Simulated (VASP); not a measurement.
## V4O: single point with PBE

System: V4O, a slab with vacuum.

```
V O
1.0
     2.99718    0.00000    0.00000
     0.00000    2.99718    0.00000
     0.00000    0.00000   21.33338
V O
4 1
Cartesian
  1.4986 1.4986 4.0000
  0.0000 0.0000 5.4986
  1.4986 1.4986 6.9700
  0.0000 0.0000 8.3334
  1.1239 1.1239 10.1934
```

```yaml
Program: VASP 6.6.1
Task: single point
Functional: PBE
Potentials_or_basis: VASP PAW PBE potentials, release 64 (V_sv, O)
Cutoff: 520 eV
k_mesh: 9 × 9 × 1
Occupations: gaussian, width 0.1 eV
Spin: no spin polarisation
Dipole_correction: yes
Further_INCAR_settings: ALGO = Normal; EDIFF = 1e-06; NBANDS = 37
```

- Largest force: 4.872 eV/Å
- Band gap on the k mesh: zero (bands 29 and 30 overlap by 0.18 eV)

Forces in eV/Å, atoms in the order of the input:
```
V    0.068  0.068  0.729
V   -0.017 -0.017 -0.706
V   -0.162 -0.162 -0.499
V    0.610  0.610  4.795
O   -0.500 -0.500 -4.319
```

Levels at points of the mesh, in eV from the Fermi level:
```tsv
k point	band 26	band 27	band 28	band 29	band 30	band 31	band 32	band 33
(0.00, 0.00, 0.00)	-0.09	-0.07	0.14	0.14	0.18	0.18	0.38	0.45
```

Wall time 4.2 min on 1 thread of AMD EPYC 9R45 96-Core Processor (Zen 5), with other jobs on the host, peak memory 0.33 GiB.

Caveat: the run has no spin polarisation. With open d or f shells a metallic result of PBE can be an artefact of self-interaction; +U or a hybrid may open a gap.
